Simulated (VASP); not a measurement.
Wanted: the native input for a VASP 6.6.1 run.

* Task: single point
* Functional: r2SCAN
* Potentials or basis: VASP PAW PBE potentials, release 64 (Al, Ga_d, N)
* Cutoff: 520 eV
* k mesh: 8 × 8 × 6
* Occupations: gaussian, width 0.05 eV
* Spin: no spin polarisation
* Dipole correction: no
* Further INCAR settings: ALGO = Normal; EDIFF = 1e-06; NBANDS = 21

Crystal: AlGaN2.

```xyz
4
Lattice="3.0601 0.0000 0.0000 0.0000 3.0601 0.0000 0.0000 0.0000 4.4224" Properties=species:S:1:pos:R:3 pbc="T T T"
Al    1.5300    1.5300    2.2112
Ga    0.0000    0.0000    0.0000
N     1.5300    0.0000    3.2685
N     0.0000    1.5300    1.1539
```

This cell differs from its parent crystal: strain -0.025 along x and y, +0.000 along z.

The input as run:

POSCAR

```
AlGaN2
1.0
    3.0600632595      0.0000000000      0.0000000000
    0.0000000000      3.0600632595      0.0000000000
    0.0000000000      0.0000000000      4.4223567276
Al Ga N
1 1 2
Direct
    0.5000000000      0.5000000000      0.5000000000
    0.0000000000      0.0000000000      0.0000000000
    0.5000000000      0.0000000000      0.7390831705
    0.0000000000      0.5000000000      0.2609168295
```

INCAR.step1

```
PREC = Accurate
ENCUT = 520
ISMEAR = 0
SIGMA = 0.05
LREAL = False
LASPH = True
NELM = 100
NBANDS = 21
GGA = PE
ALGO = Normal
EDIFF = 1E-4
LWAVE = True
LCHARG = False
```

INCAR.step2

```
PREC = Accurate
ENCUT = 520
EDIFF = 1E-6
ISMEAR = 0
SIGMA = 0.05
LREAL = False
LASPH = True
NELM = 100
ALGO = Normal
ISIF = 2
LWAVE = False
LCHARG = False
METAGGA = R2SCAN
LMIXTAU = True
NBANDS = 21
ISTART = 1
```

KPOINTS

```
regular mesh
0
Gamma
  8 8 6
```

Potentials or basis: VASP PAW PBE potentials, release 64 (Al, Ga_d, N).

Launch:

```bash
$ cat potpaw_PBE.64/Al/POTCAR potpaw_PBE.64/Ga_d/POTCAR potpaw_PBE.64/N/POTCAR > POTCAR
$ cp INCAR.step1 INCAR
$ mpirun -np 1 vasp_std > vasp.out
$ cp INCAR.step2 INCAR
$ mpirun -np 1 vasp_std > vasp.out
```

It gave:

```yaml
Pressure: 11.9 GPa
Largest_force: 0.064 eV/Å
Band_gap_on_the_k_mesh: 3.73 eV
```

Caveat: the cell differs from its parent crystal (strain -0.025 along x and y, +0.000 along z); the cell stands under pressure; the PAW data sets were made with another functional, which shifts forces and pressure a little.

Wall time 110 s on 1 thread of Intel Xeon 8481C (shared host), peak memory 0.2 GiB.
